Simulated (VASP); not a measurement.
The system is In2SiS.

```
In Si S
1.0
     4.46040    0.00000    0.00000
    -2.23020    3.86282    0.00000
     0.00000    0.00000    5.70319
In Si S
2 1 1
Direct
  0.33333 0.66667 0.50000
  0.66667 0.33333 0.50000
  0.00000 0.00000 0.00000
  0.00000 0.00000 0.50000
```

The cell was generated, and may not be a known phase.

- Program: VASP 6.6.1
- Task: relaxation of cell and atoms
- Functional: PBE
- Potentials or basis: VASP PAW PBE potentials, release 64 (In_d, Si, S)
- Cutoff: 500 eV
- k mesh: 4 × 4 × 3
- Occupations: gaussian, width 0.15 eV
- Spin: no spin polarisation

At the start: pressure 21.5 GPa; volume 24.57 Å³/atom.

Where does the relaxation end?

Over 8 steps the energy falls by 1028.3 meV/atom and the volume is 31.03 Å³/atom (+26.3 %); space group P6/mmm (No. 191, to 0.1 Å) before and after.

The path:
```tsv
step	energy change (eV)	largest force (eV/Å)	pressure (GPa)	volume (Å³)
1	0.0000	0.0000	21.49	98.26
2	-3.6029	0.0000	-3.90	148.37
3	-3.5498	0.0000	-1.86	135.27
4	-3.6227	0.0000	-3.30	143.11
5	-4.0533	0.0000	-1.87	131.72
6	-4.0917	0.0000	-1.11	128.41
7	-4.0925	0.0000	-0.95	127.80
8	-4.1131	0.0000	-0.25	124.13
```

Final structure:
```xyz
4
Lattice="5.4900 0.0000 0.0000 -2.7450 4.7545 0.0000 0.0000 0.0000 4.7557" Properties=species:S:1:pos:R:3 pbc="T T T"
In    0.0000    3.1696    2.3779
In    2.7450    1.5848    2.3779
Si    5.4900    0.0000    0.0000
S     5.4900    0.0000    2.3779
```

Caveat: the k points lie up to 0.44 Å⁻¹ apart in the final cell, too coarse for converged energies and pressures of a metal; the volume moved by over 15 % at a fixed basis, so the end points are rough.

Time and hardware: the PBE cell relaxation behind this (4 atoms in its input) took 3.2 min of wall time on one MPI rank of Intel Xeon (Emerald Rapids). Launch command: `mpirun -np 1 vasp_std > vasp.out`. The host was shared, so the time is rough.
